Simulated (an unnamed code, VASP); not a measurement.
One calculation of C, two programs

INCAR

```
PREC = Accurate
ENCUT = 520
EDIFF = 1E-7
ISMEAR = 0
SIGMA = 0.05
LREAL = False
LASPH = True
NELM = 60
ALGO = Normal
ISIF = 2
LWAVE = False
LCHARG = False
GGA = PS
IVDW = 12
NBANDS = 31
```

File KPOINTS:

```
Automatic mesh
0
Gamma
  8 11 3
```

Contents of POSCAR:

```
C
1.0
    0.0000000000      1.4191802056     -3.2829684911
   -2.4580922212      0.0000000000      0.0000000000
    2.0484101843     11.7171248453      3.0616004897
C
10
Direct
    0.3599060732      0.1894609962      0.7073531954
    0.7509686503      0.6453222962      0.0543867554
    0.9032030060      0.2813569712      0.2176283654
    0.0554373617      0.9173916462      0.3808699754
    0.2076717174      0.5534263212      0.5441115854
    0.8012657054      0.1907123788      0.1088548546
   -0.0464999389      0.8267470538      0.2720964645
    0.1057344169      0.4627817288      0.4353380745
    0.2579687726      1.0988164038      0.5985796845
    0.4102031283      0.7348510788      0.7618212945
```

Input for the unnamed code:

```yaml
crystal:
  lattice:
    - [0.0, 1.4191802056, -3.2829684911]
    - [-2.4580922212, 0.0, 0.0]
    - [2.0484101843, 11.7171248453, 3.0616004897]
  atoms:
    - { symbol: C, position: [0.3599060732, 0.1894609962, 0.7073531954] }
    - { symbol: C, position: [0.7509686503, 0.6453222962, 0.0543867554] }
    - { symbol: C, position: [0.903203006, 0.2813569712, 0.2176283654] }
    - { symbol: C, position: [0.0554373617, 0.9173916462, 0.3808699754] }
    - { symbol: C, position: [0.2076717174, 0.5534263212, 0.5441115854] }
    - { symbol: C, position: [0.8012657054, 0.1907123788, 0.1088548546] }
    - { symbol: C, position: [-0.0464999389, 0.8267470538, 0.2720964645] }
    - { symbol: C, position: [0.1057344169, 0.4627817288, 0.4353380745] }
    - { symbol: C, position: [0.2579687726, 1.0988164038, 0.5985796845] }
    - { symbol: C, position: [0.4102031283, 0.7348510788, 0.7618212945] }
basis:
  ecutwfc: 520.0
kpoints:
  mp_grid: { grid: [8, 11, 3] }
hamiltonian:
  xc: pbesol
  pseudopotentials: { kind: paw, paw: { folder: soft_1 } }
  dispersion: d3bj
scf:
  occupations: { method: gaussian, width: 0.05 }
output:
  forces: true
  stress: true
  eigenvalues: true
```

Alike in both runs: task single point; functional PBEsol; dispersion D3(BJ); k mesh 8 × 11 × 3; occupations gaussian, width 0.05 eV; no spin polarisation.

|  | VASP | unnamed code |
| --- | --- | --- |
| version | VASP 6.6.1 | unnamed code |
| potentials or method | VASP PAW PBE potentials, release 64 (C) | scalar-relativistic, plane waves, PAW |
| plane-wave cutoff (eV) | 520 | 520 |
| valence electrons in the cell | 40 | 40 |

The unnamed code gave:

```
gap on the k mesh at the Fermi level (eV)                     : none
pressure (GPa)                                                : -1.5
traceless stress, the component that is largest in VASP (GPa) : -0.79
rms of the force components (eV/Å)                            : 0.767
```

Q: Estimate VASP's values.

A: gap on the k mesh at the Fermi level (eV): none; pressure (GPa): -0.9; traceless stress, the component that is largest in VASP (GPa): -0.53; rms of the force components (eV/Å): 0.760.

VASP's potentials were made for PBE, not for PBEsol, and the unnamed code warns of the same on its side. Atom by atom the forces differ by 0.018 eV/Å (rms over components). A gap of «none» marks a metal or a gap that the smearing closes.

Run times:

- unnamed code: 45 s of wall time on 2 threads of an Arm Neoverse N1, started by `dft run input.yaml --threads 2 --pin off --max-ram 4096MiB --backend cpu --events-out ev --progress --plain --runs-dir out`.

Each run was timed once on a host shared with other jobs, which can slow it. A run may also have computed things that aren't shown. The unnamed code was a development build.
